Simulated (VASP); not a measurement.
Input of a VASP 6.6.1 run:

Contents of INCAR:

```
SYSTEM = SiW3
PREC = Accurate
ENCUT = 520
EDIFF = 1E-7
ISMEAR = 0
SIGMA = 0.15
LREAL = .False.
LASPH = .True.
NELM = 60
ALGO = Fast
ISIF = 2
LWAVE = .False.
LCHARG = .False.
GGA = PE
NBANDS = 31
```

File KPOINTS:

```
Automatic mesh
0
Gamma
  14 14 14
  0 0 0
```

The input POSCAR:

```
SiW3
1.0
   -2.6037661906      2.6037661906      2.6037661906
    2.6037661906     -2.6037661906      2.6037661906
    2.6037661906      2.6037661906     -2.6037661906
Si W
1 3
Direct
    0.0192029531      0.0192029531      0.0000000000
    0.5000000000      0.5000000000      0.0000000000
    0.5000000000      0.0000000000      0.5000000000
    0.0000000000      0.5000000000      0.5000000000
```

Potentials or basis: VASP PAW PBE potentials, release 64 (Si, W_sv).

Launch:

```bash
$ cat potpaw_PBE.64/Si/POTCAR potpaw_PBE.64/W_sv/POTCAR > POTCAR
$ mpirun -np 1 vasp_std > vasp.out
```

Task: Estimate the largest force.

Result: 0.832 eV/Å.

Task: Predict the band gap on the k mesh.

Result: Zero (bands 23 and 24 overlap by 1.72 eV).

Task: What does it give for the pressure?

Result: 0.7 GPa.

Stress tensor (GPa, compression positive):
```
0.31 0.00 0.00
0.00 0.31 0.00
0.00 0.00 1.48
```

Caveat: the cell differs from its parent crystal (all Si atoms moved -0.100 Å, as atom 1 towards its neighbour atom 2 (W) at 2.604 Å); spin-orbit coupling is left out, which moves the levels of the heavy elements.

Timing: the PBE single point behind this (4 atoms in its input) needed 10 min (wall time) on one MPI rank of Intel Xeon 6975P-C. The host was shared with other jobs, which can slow a run.
